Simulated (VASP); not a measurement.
## Br: single point with PBE

Crystal: Br.

```
CELL_PARAMETERS angstrom
2.84553 1.64287 5.72962
-2.84553 1.64287 5.72962
0.00000 -3.28574 5.72962
ATOMIC_POSITIONS crystal
Br 0.14675 0.14675 0.14675
Br 0.85325 0.85325 0.85325
Br 0.50000 0.50000 0.50000
Br 0.00000 0.00000 0.00000
```

The cell was generated, and may not be a known phase.

* Program: VASP 6.6.1
* Task: single point
* Functional: PBE
* Potentials or basis: VASP PAW PBE potentials, release 64 (Br)
* Cutoff: 520 eV
* k mesh: 12 × 12 × 12
* Occupations: gaussian, width 0.1 eV
* Spin: no spin polarisation
* Dipole correction: no
* Further INCAR settings: ALGO = Normal; EDIFF = 1e-06; NBANDS = 22

```
Pressure               : 0.0 GPa
Largest force          : 0.004 eV/Å
Band gap on the k mesh : zero (bands 14 and 15 overlap by 0.93 eV)
```

Forces in eV/Å, atoms in the order of the input:
```
Br   0.000  0.000  0.004
Br   0.000  0.000 -0.004
Br   0.000  0.000  0.000
Br   0.000  0.000  0.000
```

Levels at points of the mesh, in eV from the Fermi level:
```tsv
k point	band 10	band 11	band 12	band 13	band 14	band 15	band 16	band 17	band 18	band 19
(0.00, 0.00, 0.00)	-1.59	-1.59	-1.56	-1.00	0.71	0.71	1.85	5.29	7.76	7.76
(0.50, 0.00, 0.00)	-1.39	-1.11	-1.10	-0.37	-0.22	-0.21	1.86	7.32	7.56	8.15
(0.50, 0.50, 0.00)	-1.56	-1.50	-0.91	-0.87	-0.14	-0.08	1.98	6.56	7.61	8.04
(0.50, 0.50, 0.50)	-2.25	-1.21	-1.21	-0.80	0.42	0.42	2.02	6.20	8.06	8.16
```

It took 28 min on 1 thread of Intel Xeon 8259CL (shared host), peak memory 0.68 GiB.
